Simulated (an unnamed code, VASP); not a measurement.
# CdI2 in VASP and in the unnamed code

```
Cd I
1.0
    -4.22143    0.00000    0.00000
    -2.11072   -3.65587    0.00000
     0.00000    0.00000   14.94778
Cd I
2 4
Cartesian
  -2.1107 -3.6559 3.4869
  -2.1107 -3.6559 10.4608
  -2.1107 -1.2186 12.1644
  -2.1107 -1.2186 5.1905
  -4.2214 -2.4372 1.7834
  -4.2214 -2.4372 8.7572
```

Alike in both runs: task single point; functional PBEsol; k mesh 7 × 7 × 2; occupations gaussian, width 0.05 eV; no spin polarisation.

|  | VASP | unnamed code |
| --- | --- | --- |
| version | VASP 6.6.1 | unnamed code |
| potentials or method | VASP PAW PBE potentials, release 64 (Cd, I) | scalar-relativistic, plane waves, PAW |
| plane-wave cutoff (eV) | 500 | 420 |
| valence electrons in the cell | 52 | 108 |

VASP gave:

- gap on the k mesh at the Fermi level (eV): 2.42
- least direct gap on the mesh (eV): 2.53
- pressure (GPa): 0.1
- rms of the force components (eV/Å): 0.015

Problem. Estimate the unnamed code's values.

Solution. gap on the k mesh at the Fermi level (eV): 2.43; least direct gap on the mesh (eV): 2.54; pressure (GPa): 0.0; rms of the force components (eV/Å): 0.004.

VASP's potentials were made for PBE, not for PBEsol. Atom by atom the forces differ by 0.012 eV/Å (rms over components). VASP's potentials hold 52 valence electrons a cell and the unnamed code's 108, so a difference there can come from the potentials and not from the codes.

Neither program's run includes spin-orbit coupling.

Run times:

- unnamed code: 4.6 s of wall time on 2 threads of an Intel Xeon at 2.8 GHz (Skylake/Cascade Lake), started by `dft run input.yaml --threads 2 --pin off --max-ram 5120MiB --backend cpu --events-out ev --progress --plain --runs-dir out`.

Each run was timed once on a shared host, so it is rough. A run may also have computed things that aren't shown. The unnamed code was a development build.
